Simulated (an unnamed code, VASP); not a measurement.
**Be: VASP beside the unnamed code**

The input POSCAR:

```
Be
1.0
    2.5794137354      1.4892252145      4.3989377609
   -2.5794137354      1.4892252145      4.3989377609
    0.0000000000     -2.9784504289      4.3989377609
Be
12
Direct
    0.0101900000      0.6536100000      0.0101900000
    0.0101900000      0.0101900000      0.6536100000
    0.6536100000      0.0101900000      0.0101900000
    0.9898100000      0.3463900000      0.9898100000
    0.3463900000      0.9898100000      0.9898100000
    0.9898100000      0.9898100000      0.3463900000
    0.2211800000      0.6306000000      0.2211800000
    0.2211800000      0.2211800000      0.6306000000
    0.6306000000      0.2211800000      0.2211800000
    0.7788200000      0.3694000000      0.7788200000
    0.3694000000      0.7788200000      0.7788200000
    0.7788200000      0.7788200000      0.3694000000
```

Contents of INCAR.step1:

```
SYSTEM = Be
  PREC = Accurate
  ENCUT = 600
  ISMEAR = 0
  SIGMA = 0.1
  LREAL = .FALSE.
  LASPH = .TRUE.
  NELM = 100
  GGA = PE
  ALGO = Normal
  EDIFF = 1E-4
  LWAVE = .TRUE.
  LCHARG = .FALSE.
```

File INCAR.step2:

```
SYSTEM = Be
  PREC = Accurate
  ENCUT = 600
  EDIFF = 1E-7
  ISMEAR = 0
  SIGMA = 0.1
  LREAL = .FALSE.
  LASPH = .TRUE.
  NELM = 100
  ALGO = Normal
  ISIF = 3
  LWAVE = .FALSE.
  LCHARG = .FALSE.
  METAGGA = R2SCAN
  LMIXTAU = .TRUE.
  IBRION = 2
  NSW = 90
  EDIFFG = -0.04
  ISTART = 1
```

KPOINTS

```
Automatic mesh
0
G
  6 6 6
  0 0 0
```

Input for the unnamed code:

```yaml
crystal:
  lattice:
    - [2.5794137354, 1.4892252145, 4.3989377609]
    - [-2.5794137354, 1.4892252145, 4.3989377609]
    - [0.0, -2.9784504289, 4.3989377609]
  atoms:
    - { symbol: Be, position: [0.01019, 0.65361, 0.01019] }
    - { symbol: Be, position: [0.01019, 0.01019, 0.65361] }
    - { symbol: Be, position: [0.65361, 0.01019, 0.01019] }
    - { symbol: Be, position: [0.98981, 0.34639, 0.98981] }
    - { symbol: Be, position: [0.34639, 0.98981, 0.98981] }
    - { symbol: Be, position: [0.98981, 0.98981, 0.34639] }
    - { symbol: Be, position: [0.22118, 0.6306, 0.22118] }
    - { symbol: Be, position: [0.22118, 0.22118, 0.6306] }
    - { symbol: Be, position: [0.6306, 0.22118, 0.22118] }
    - { symbol: Be, position: [0.77882, 0.3694, 0.77882] }
    - { symbol: Be, position: [0.3694, 0.77882, 0.77882] }
    - { symbol: Be, position: [0.77882, 0.77882, 0.3694] }
basis:
  ecutwfc: 500
kpoints:
  mp_grid: { grid: [6, 6, 6] }
hamiltonian:
  xc: r2scan
scf:
  occupations: { method: gaussian, width: 0.1 }
  lower_state_search: "off"
output:
  forces: true
  stress: true
  eigenvalues: true
relax:
  adjacent_minimum: "off"
  f_tol: 0.04
  max_steps: 70
  cell: { stress_tol: 0.4 }
```

Alike in both runs: task relaxation of cell and atoms; functional r2SCAN; k mesh 6 × 6 × 6; occupations gaussian, width 0.1 eV; no spin polarisation.

```csv
,VASP,unnamed code
version,VASP 6.6.1,unnamed code
potentials or method,"VASP PAW PBE potentials, release 64 (Be), cutoff 600 eV","scalar-relativistic, plane waves, PAW"
valence electrons in the cell,24,24
```

|  | VASP | unnamed code | unnamed code less VASP |
| --- | --- | --- | --- |
| gap on the k mesh at the Fermi level, each at its own relaxed structure (eV) | none | none | - |
| relaxed volume (Å³/atom) | 11.27 | 11.16 | -0.104 |
| relaxed length of the cell vector where the two differ most in proportion (Å) | 6.419 | 6.383 | -0.0361 |

VASP's potentials were made for PBE, not for r2SCAN. A gap of «none» marks a metal or a gap that the smearing closes.

Noted on VASP's run: the volume moved by over 15 %.
